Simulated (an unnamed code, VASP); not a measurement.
## Zr2AlN3 in VASP and in the unnamed code

```
Zr Al N
1.0
    -1.58040    1.58040    6.70699
     1.58040   -1.58040    6.70699
     1.58040    1.58040   -6.70699
Zr Al N
2 1 3
Direct
  0.83341 0.83341 0.00000
  0.16659 0.16659 0.00000
  0.50000 0.50000 0.00000
  0.00000 0.00000 0.00000
  0.65076 0.65076 0.00000
  0.34924 0.34924 0.00000
```

Alike in both runs: functional PBE; k mesh 16 × 16 × 16; occupations gaussian, width 0.1 eV; no spin polarisation.

The unnamed code relaxed the structure, and its values are those at the end. VASP's run is a single point on that final structure, the one shown.

|  | VASP | unnamed code |
| --- | --- | --- |
| version | VASP 6.6.1 | unnamed code |
| potentials or method | VASP PAW PBE potentials, release 64 (Zr_sv, Al, N) | scalar-relativistic, plane waves, PAW |
| plane-wave cutoff (eV) | 600 | 420 |
| valence electrons in the cell | 42 | 42 |

|  | VASP | unnamed code | unnamed code less VASP |
| --- | --- | --- | --- |
| gap on the k mesh at the Fermi level (eV) | none | none | - |
| pressure (GPa) | 0.0 | 0.0 | -0.03 |
| rms of the force components (eV/Å) | 0.006 | 0.003 | -0.0034 |

A gap of «none» marks a metal or a gap that the smearing closes. With one functional, cell and mesh, what is left measures potentials, basis and numerics.

How long it took:

|  | VASP | unnamed code |
| --- | --- | --- |
| wall time | not given | 5.2 min |
| run on | 1 core | 1 thread |
| processor | AMD EPYC 7R13 | AMD EPYC (Zen 3) |
| launch command | `mpirun -np 1 vasp_std > vasp.out` | `dft run input.yaml --threads 1 --pin off --max-ram 2560MiB --backend cpu --events-out ev --progress --plain --runs-dir out` |

Each time is that of a single run on a shared host, so it is rough. The unnamed code's time covers its whole relaxation, of 4 steps. The unnamed code was a development build.
